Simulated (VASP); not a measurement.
# ReS2 in VASP: further runs

The runs below take ReS2 through single point, with LDA.

Everything below comes from runs of VASP 6.6.1. Logs are shortened: lines on timing, memory, paths and dates and some standing lists are left out, and cuts for length are marked.

## Step 1: The cell of the first run

The cell holds a sheet with vacuum, 24 atoms: a = 6.293 Å, b = 6.398 Å, c = 23.000 Å, α = 90.00°, β = 90.00°, γ = 61.24°.

## Step 2: Single point, LDA

INCAR reads:

```
SYSTEM = ReS2
ALGO     = Normal         ! electronic algorithm
EDIFF    = 1E-6           ! SCF threshold, eV
ENCUT    = 410            ! plane-wave cutoff, eV
GGA      = CA             ! functional
GGA_COMPAT= .FALSE.      
ISIF     = 2              ! what is computed and relaxed
ISMEAR   = 0              ! smearing method
LASPH    = .TRUE.         ! aspherical terms in the spheres
LCHARG   = .FALSE.        ! write CHGCAR
LREAL    = Auto         
LWAVE    = .FALSE.        ! write WAVECAR
NBANDS   = 126            ! bands
NELM     = 120            ! most SCF steps
NELMDL   = -8           
PREC     = Accurate       ! precision mode
SIGMA    = 0.01           ! smearing width, eV
```

KPOINTS reads:

```
k-points
0
G
  4 4 1
  0 0 0
```

POSCAR reads:

```
ReS2
1.0
    6.2934596617     -0.0069904826      0.0000000000
    3.0843462120      5.6053681514      0.0000000000
    0.0000000000      0.0000000000     23.0000000000
Re S
8 16
Direct
    0.1233510783      0.2015021842      0.3637654078
    0.2460075963      0.5761591986      0.3685884265
    0.6965808089      0.1743396860      0.3656183154
    0.6726806567      0.6032433008      0.3668631711
    0.4514719789      0.5609839348      0.6314114868
    0.5741286338      0.9356408492      0.6362345868
    1.0247991180      0.5338998113      0.6331368497
    1.0008988610      0.9628034552      0.6343817662
    0.8684721682      0.7928818025      0.3152638924
    0.3297700690      0.8243606064      0.3080114359
    0.0397070182      0.9536119673      0.4243820253
    0.0011350446      0.4929330700      0.4339319315
    0.5008849055      0.9845941709      0.4173565425
    0.8290482432      0.3307653134      0.2908008356
    0.5400999262      0.4468024414      0.4416108386
    0.3688639137      0.2837191528      0.2984943664
    1.1965946839      1.1525491047      0.5826435072
    0.6577725930      1.1835312804      0.5756180197
    0.3677094620      1.3127826291      0.6919885874
    0.3286158010      0.8534241139      0.7015055829
    0.8290071446      1.3442619960      0.6847361276
    1.1573795087      0.6903411620      0.5583891121
    0.8684310723      0.8063778627      0.7091991680
    0.6963448660      0.6442100570      0.5660680163
```

Potentials or basis: VASP PAW LDA potentials, release 64 (Re_sv_GW, S).

Started as:

```sh
> cat potpaw_LDA.64/Re_sv_GW/POTCAR potpaw_LDA.64/S/POTCAR > POTCAR
> mpirun -np 1 vasp_std > vasp.out
```

OUTCAR:

```text
SYSTEM = ReS2
   EDIFF = 1E-6
   ENCUT = 410
   GGA = CA
   ISIF = 2
   ISMEAR = 0
   LASPH = .TRUE.
   LREAL = Auto
   NELM = 120
   NELMDL = -8
   PREC = Accurate

 ion  position               nearest neighbor table
   1  0.123  0.202  0.364-  12 2.30  14 2.34  11 2.35  16 2.39  13 2.43  10 2.48   4 2.76   3 2.77
                             2 2.85
   2  0.246  0.576  0.369-  16 2.30  15 2.34  10 2.36  12 2.39   9 2.43  11 2.48   3 2.76   4 2.77
                             1 2.85
   3  0.697  0.174  0.366-  15 2.33  14 2.34  11 2.36  16 2.40  13 2.42   9 2.43   4 2.68   2 2.76
                             1 2.77
   4  0.673  0.603  0.367-  14 2.33  15 2.34  10 2.36  12 2.40   9 2.42  13 2.44   3 2.68   1 2.76
                             2 2.77
   5  0.451  0.561  0.631-  20 2.30  22 2.34  19 2.36  24 2.39  21 2.43  18 2.48   8 2.76   7 2.77
                             6 2.85
   6  0.574  0.936  0.636-  24 2.30  23 2.34  18 2.35  20 2.39  17 2.43  19 2.48   7 2.76   8 2.77
                             5 2.85
   7  0.025  0.534  0.633-  23 2.33  22 2.34  19 2.36  24 2.40  21 2.42  17 2.44   8 2.68   6 2.76
                             5 2.77
   8  0.001  0.963  0.634-  22 2.33  23 2.34  18 2.36  20 2.40  17 2.42  21 2.43   7 2.68   5 2.76
                             6 2.77
   9  0.868  0.793  0.315-   4 2.42   2 2.43   3 2.43
  10  0.330  0.824  0.308-   2 2.36   4 2.36   1 2.48
  11  0.040  0.954  0.424-   1 2.35   3 2.36   2 2.48
  12  0.001  0.493  0.434-   1 2.30   2 2.39   4 2.40
  13  0.501  0.985  0.417-   3 2.42   1 2.43   4 2.44
  14  0.829  0.331  0.291-   4 2.33   1 2.34   3 2.34
[... 8 lines left out ...]
  23  0.868  0.806  0.709-   7 2.33   6 2.34   8 2.34
  24  0.696  0.644  0.566-   6 2.30   5 2.39   7 2.40

  LATTYP: Found a simple monoclinic cell.
 ALAT       =     6.2934635441
 B/A-ratio  =     3.6545854026
 C/A-ratio  =     1.0165971552
 COS(beta)  =    -0.4811125348

  Lattice vectors:

 A1 = (   6.2934596617,  -0.0069904826,   0.0000000000)
 A2 = (   0.0000000000,   0.0000000000,  23.0000000000)
 A3 = (  -3.0843462120,  -5.6053681514,   0.0000000000)

Analysis of symmetry for initial positions (statically):
=====================================================================
 Subroutine PRICEL returns:
 Original cell was already a primitive cell.

 Routine SETGRP: Setting up the symmetry group for a
 simple monoclinic supercell.

 Subroutine GETGRP returns: Found  2 space group operations
 (whereof  1 operations were pure point group operations)
 out of a pool of  4 trial point group operations.

The static configuration has the point symmetry C_1 .
 The point group associated with its full space group is S_2 .

Analysis of symmetry for dynamics (positions and initial velocities):
=====================================================================
 Subroutine PRICEL returns:
 Original cell was already a primitive cell.

 Routine SETGRP: Setting up the symmetry group for a
 simple monoclinic supercell.

 Subroutine GETGRP returns: Found  2 space group operations
 (whereof  1 operations were pure point group operations)
 out of a pool of  4 trial point group operations.

The dynamic configuration has the point symmetry C_1 .
 The point group associated with its full space group is S_2 .

 Subroutine INISYM returns: Found  2 space group operations
 (whereof  1 operations are pure point group operations),
 and found     1 'primitive' translations

----------------------------------------------------------------------------------------

                                     Primitive cell

  volume of cell :     811.8705

  direct lattice vectors                    reciprocal lattice vectors
     6.293459662 -0.006990483  0.000000000     0.158798060 -0.087378417  0.000000000
     3.084346212  5.605368151  0.000000000     0.000198038  0.178291444  0.000000000
     0.000000000  0.000000000 23.000000000     0.000000000  0.000000000  0.043478261

  length of vectors
     6.293463544  6.397917135 23.000000000     0.181250687  0.178291554  0.043478261

  position of ions in fractional coordinates (direct lattice)
     0.123351078  0.201502184  0.363765408
     0.246007596  0.576159199  0.368588426
     0.696580809  0.174339686  0.365618315
     0.672680657  0.603243301  0.366863171
     0.451471979  0.560983935  0.631411487
     0.574128634  0.935640849  0.636234587
[... 16 lines left out ...]
     0.868431072  0.806377863  0.709199168
     0.696344866  0.644210057  0.566068016

  ion indices of the primitive-cell ions
   primitive index   ion index
                 1           1
                 2           2
                 3           3
                 4           4
                 5           5
                 6           6
[... 16 lines left out ...]
                23          23
                24          24

----------------------------------------------------------------------------------------

 KPOINTS: k-points

Automatic generation of k-mesh.
 Grid dimensions read from file:
 generate k-points for:    4    4    1

 Generating k-lattice:

  Cartesian coordinates                     Fractional coordinates (reciprocal lattice)
     0.039699515 -0.021844604  0.000000000     0.250000000  0.000000000  0.000000000
     0.000049509  0.044572861  0.000000000     0.000000000  0.250000000  0.000000000
     0.000000000  0.000000000  0.043478261     0.000000000  0.000000000  1.000000000

  Length of vectors
     0.045312672  0.044572889  0.043478261

  Shift w.r.t. Gamma in fractional coordinates (k-lattice)
     0.000000000  0.000000000  0.000000000

 Subroutine IBZKPT returns following result:
 ===========================================

 Found     10 irreducible k-points:

 Following reciprocal coordinates:
            Coordinates               Weight
  0.000000  0.000000  0.000000      1.000000
  0.250000  0.000000  0.000000      2.000000
  0.500000  0.000000  0.000000      1.000000
  0.000000  0.250000  0.000000      2.000000
  0.250000  0.250000  0.000000      2.000000
  0.500000  0.250000  0.000000      2.000000
 -0.250000  0.250000  0.000000      2.000000
  0.000000  0.500000  0.000000      1.000000
  0.250000  0.500000  0.000000      2.000000
  0.500000  0.500000  0.000000      1.000000
   k-points           NKPTS =     10   k-points in BZ     NKDIM =     10   number of bands    NBANDS=    126
   number of dos      NEDOS =    301   number of ions     NIONS =     24
   total plane-waves  NPLWV = 282240
   dimension x,y,z NGX =    42 NGY =   42 NGZ =  160
   dimension x,y,z NGXF=    84 NGYF=   84 NGZF=  320
   ions per type =               8  16
   NGX,Y,Z   is equivalent  to a cutoff of  11.09, 10.91, 11.56 a.u.
   NGXF,Y,Z  is equivalent  to a cutoff of  22.19, 21.83, 23.13 a.u.
 SYSTEM =  ReS2
   PREC   = accura    normal or accurate (medium, high low for compatibility)
   ISTART =      0    job   : 0-new  1-cont  2-samecut
   ICHARG =      2    charge: 1-file 2-atom 10-const
   ISPIN  =      1    spin polarized calculation?
   LNONCOLLINEAR =      F non collinear calculations
   LSORBIT =      F    spin-orbit coupling
   LASPH  =      T    aspherical Exc in radial PAW
   ENCUT  =  410.0 eV  30.13 Ry    5.49 a.u.  10.39 10.56 37.97*2*pi/ulx,y,z
   NELM   =    120;   NELMIN=  2; NELMDL= -8     # of ELM steps
   EDIFF  = 0.1E-05   stopping-criterion for ELM
   LREAL  =      T    real-space projection
   EDIFFG = 0.1E-04   stopping-criterion for IOM
   NSW    =      0    number of steps for IOM
   IBRION =     -1    ionic relax: 0-MD 1-quasi-New 2-CG
   NFREE  =      0    steps in history (QN), initial steepest desc. (CG)
   ISIF   =      2    stress and relaxation
   ISYM   =      2    0-nonsym 1-usesym 2-fastsym
   POTIM  = 0.5000    time-step for ionic-motion
   TEBEG  =    0.0;   TEEND  =   0.0 temperature during run
   PSTRESS=    0.0 pullay stress
   NELECT =     216.0000    total number of electrons
   NUPDOWN=      -1.0000    fix difference up-down
   EMIN   =  10.00;   EMAX   =-10.00  energy-range for DOS
   EFERMI =   0.00;   METHOD = LEGACY
   ISMEAR =     0;   SIGMA  =   0.01  broadening in eV -4-tet -1-fermi 0-gaus
   EFERMI_NEDOS =   21; number of points for ismear=-14 and -15
   IALGO  =     38    algorithm
   IMIX   =      4    mixing-type and parameters
     AMIX     =   0.40;   BMIX     =  1.00
     AMIX_MAG =   1.60;   BMIX_MAG =  1.00
  volume/ion in A,a.u.               =      33.83       228.28
  Fermi-wavevector in a.u.,A,eV,Ry     =   1.052924  1.989738 15.084094  1.108650
  Thomas-Fermi vector in A             =   2.188026
   LORBIT       =      0    0 simple, 1 ext, 2 COOP (PROOUT), +10 PAW based schemes
   GGA     = CA    functional components
   LHFCALC =     F    Hartree Fock is set to
   AEXX    =    0.0000 exact exchange contribution
   IVDW    =     0    specifies the selected vdW correction
   LEPSILON=     F    determine dielectric tensor
   LRPA    =     F    only Hartree local field effects (RPA)
 non-spin polarized calculation
 Gauss-broadening in eV      SIGMA  =   0.01
  energy-cutoff  :      410.00
  volume of cell :      811.87
 maximum number of plane-waves:     15351
 NGX is ok and might be reduce to    42

 number of electron     215.9999994 magnetization

 Free energy of the ion-electron system (eV)
  ---------------------------------------------------
  ext. energy  EPLUGINS =         0.00000000
  ---------------------------------------------------
  free energy    TOTEN  =      -213.31061715 eV

  energy without entropy =     -213.31061715  energy(sigma->0) =     -213.31061715

 E-fermi :   1.0373     XC(G=0):  -6.3229

 val. band max:        0.7673462501   @ k =   0.0000   0.0000   0.0000
 cond. band min:       2.1924554367   @ k =   0.0000   0.0000   0.0000
 fundamental gap:      1.4251091867
 Fermi energy:         1.0373155819

 k-point     1 :       0.0000    0.0000    0.0000
  band No.  band energies     occupation
      1     -78.8621      2.00000
      2     -78.8619      2.00000
      3     -78.8215      2.00000
      4     -78.8212      2.00000
      5     -78.8207      2.00000
      6     -78.8204      2.00000
[... 112 lines left out ...]
    119       3.3467      0.00000
[... 1106 lines left out ...]
    119       3.2396      0.00000
    120       3.3862      0.00000
 [bands above 120 left out]

------------------------ aborting loop because EDIFF is reached ----------------------------------------

  FORCE on cell =-STRESS in cart. coord.  units (eV):
  Direction    XX          YY          ZZ          XY          YZ          ZX
  --------------------------------------------------------------------------------------
  -------------------------------------------------------------------------------------
  Total       -0.1742746     -0.1311538     -0.5725436     -0.0117566     -0.0454021     -0.0008642
  in kB       -0.3439203     -0.2588240     -1.1298801     -0.0232008     -0.0895983     -0.0017054
  external PRESSURE =      -0.5775415 kB  Pullay stress =       0.0000000 kB

 VOLUME and BASIS-vectors are now :
 -----------------------------------------------------------------------------
  energy-cutoff  :      410.00
  volume of cell :      811.87
      direct lattice vectors                 reciprocal lattice vectors
     6.293459662 -0.006990483  0.000000000     0.158798060 -0.087378417  0.000000000
     3.084346212  5.605368151  0.000000000     0.000198038  0.178291444  0.000000000
     0.000000000  0.000000000 23.000000000     0.000000000  0.000000000  0.043478261

 POSITION                                       TOTAL-FORCE (eV/Angst)
 -----------------------------------------------------------------------------------
      1.39781      1.12863      8.36660         0.018718     -0.013085     -0.002409
      3.32531      3.22786      8.47753        -0.017996      0.014378     -0.000937
      4.92163      0.97237      8.40922        -0.016321     -0.036620      0.001127
      6.09410      3.37670      8.43785         0.016782      0.036677     -0.001658
      4.57159      3.14137     14.52246         0.017996     -0.014378      0.000937
      6.49910      5.24060     14.63340        -0.018718      0.013085      0.002409
[... 16 lines left out ...]
      7.95258      4.51397     16.31158         0.000443      0.000002      0.018697
      6.36939      3.60617     13.01956         0.000399     -0.000389     -0.026727
 -----------------------------------------------------------------------------------
    total drift:                                0.001118     -0.000938      0.052403

  FREE ENERGIE OF THE ION-ELECTRON SYSTEM (eV)
  ---------------------------------------------------
  free  energy   TOTEN  =      -213.3106171545 eV

  energy  without entropy=     -213.3106171545  energy(sigma->0) =     -213.31061715
```

Wall time 37 min (1 thread of Intel Xeon Platinum 8488C (Sapphire Rapids), shared host); peak memory 0.69 GiB.

Results:

| Item | Value |
| --- | --- |
| Free energy | -213.3106 eV |
| Largest force | 0.040 eV/Å |
| Band gap on the k mesh | 1.43 eV |

Forces on the atoms (eV/Å):
```
Re   0.019 -0.013 -0.002
Re  -0.018  0.014 -0.001
Re  -0.016 -0.037  0.001
Re   0.017  0.037 -0.002
Re   0.018 -0.014  0.001
Re  -0.019  0.013  0.002
Re  -0.017 -0.037  0.002
Re   0.016  0.037 -0.001
S    0.000  0.003 -0.021
S   -0.001  0.001 -0.019
S    0.002  0.001  0.013
S    0.000  0.000  0.027
S    0.000 -0.002  0.021
S    0.000  0.000 -0.019
S    0.002  0.006  0.018
S    0.000  0.000 -0.021
S    0.000  0.002 -0.021
S   -0.002 -0.001 -0.013
S    0.001 -0.001  0.019
S    0.000  0.000  0.021
S    0.000 -0.003  0.021
S   -0.002 -0.006 -0.018
S    0.000  0.000  0.019
S    0.000  0.000 -0.027
```

Caveat: spin-orbit coupling is left out, which moves the levels of the heavy elements.

## Step 3: Single point, LDA

INCAR reads:

```
SYSTEM = ReS2
ALGO = Normal
EDIFF = 1E-6
ENCUT = 410
GGA_COMPAT = .False.
ISIF = 2
ISMEAR = 0
LASPH = .True.
LCHARG = .True.
LELF = .True.
LREAL = Auto
LVHAR = .True.
LWAVE = .False.
NBANDS = 126
NELM = 120
NELMDL = -8
PREC = Accurate
SIGMA = 0.01
```

KPOINTS reads:

```
k-points
0
Gamma
  4 4 1
  0 0 0
```

POSCAR reads:

```
ReS2
1.0
    6.2934596617     -0.0069904826      0.0000000000
    3.0843462120      5.6053681514      0.0000000000
    0.0000000000      0.0000000000     23.0000000000
Re S
8 16
Direct
    0.1233510783      0.2015021842      0.3637654078
    0.2460075963      0.5761591986      0.3685884265
    0.6965808089      0.1743396860      0.3656183154
    0.6726806567      0.6032433008      0.3668631711
    0.4540933314      0.5556351915      0.6327158346
    0.5767499863      0.9302921059      0.6375389346
    1.0274204704      0.5285510679      0.6344411976
    1.0035202135      0.9574547119      0.6356861140
    0.8684721682      0.7928818025      0.3152638924
    0.3297700690      0.8243606064      0.3080114359
    0.0397070182      0.9536119673      0.4243820253
    0.0011350446      0.4929330700      0.4339319315
    0.5008849055      0.9845941709      0.4173565425
    0.8290482432      0.3307653134      0.2908008356
    0.5400999262      0.4468024414      0.4416108386
    0.3688639137      0.2837191528      0.2984943664
    1.1992160364      1.1472003614      0.5839478550
    0.6603939455      1.1781825371      0.5769223675
    0.3703308145      1.3074338858      0.6932929353
    0.3312371535      0.8480753705      0.7028099307
    0.8316284971      1.3389132527      0.6860404754
    1.1600008612      0.6849924187      0.5596934599
    0.8710524248      0.8010291194      0.7105035158
    0.6989662185      0.6388613137      0.5673723641
```

Potentials or basis: VASP PAW LDA potentials, release 64 (Re_sv_GW, S).

Started as:

```sh
> cat potpaw_LDA.64/Re_sv_GW/POTCAR potpaw_LDA.64/S/POTCAR > POTCAR
> mpirun -np 1 vasp_std > vasp.out
```

It took 42 min on 1 thread of Intel Xeon Platinum 8488C (Sapphire Rapids), shared host; peak memory 0.69 GiB.

It converged, with:

| Property | Result |
| --- | --- |
| Free energy | -213.3103 eV |
| Largest force | 0.040 eV/Å |
| Band gap on the k mesh | 1.43 eV |

Forces in eV/Å, atoms in the order of the input:
```
Re   0.019 -0.014 -0.001
Re  -0.018  0.014  0.002
Re  -0.016 -0.037  0.000
Re   0.018  0.036  0.001
Re   0.018 -0.014 -0.002
Re  -0.019  0.014  0.001
Re  -0.018 -0.036 -0.001
Re   0.016  0.037  0.000
S    0.000  0.003 -0.022
S    0.000  0.001 -0.019
S   -0.001 -0.006  0.025
S    0.000  0.004  0.031
S    0.000 -0.002  0.022
S   -0.001  0.000 -0.018
S    0.000  0.001  0.030
S    0.000  0.000 -0.021
S    0.000  0.002 -0.022
S    0.001  0.006 -0.025
S    0.000 -0.001  0.019
S    0.000  0.000  0.021
S    0.000 -0.003  0.022
S    0.000 -0.001 -0.030
S    0.001  0.000  0.018
S    0.000 -0.004 -0.031
```

Levels at points of the mesh, in eV from the valence-band top:
| k point | band 105 | band 106 | band 107 | band 108 | band 109 | band 110 | band 111 | band 112 |
| --- | --- | --- | --- | --- | --- | --- | --- | --- |
| (0.00, 0.00, 0.00) | -0.28 | -0.21 | -0.05 | 0.00 | 1.43 | 1.50 | 2.06 | 2.08 |
| (0.50, 0.00, 0.00) | -0.46 | -0.44 | -0.36 | -0.32 | 1.68 | 1.72 | 2.00 | 2.07 |
| (0.00, 0.50, 0.00) | -0.42 | -0.28 | -0.12 | -0.10 | 1.67 | 1.81 | 1.91 | 1.92 |
| (0.50, 0.50, 0.00) | -0.49 | -0.47 | -0.37 | -0.33 | 1.71 | 1.75 | 1.76 | 1.94 |

Caveat: spin-orbit coupling is left out, which moves the levels of the heavy elements.
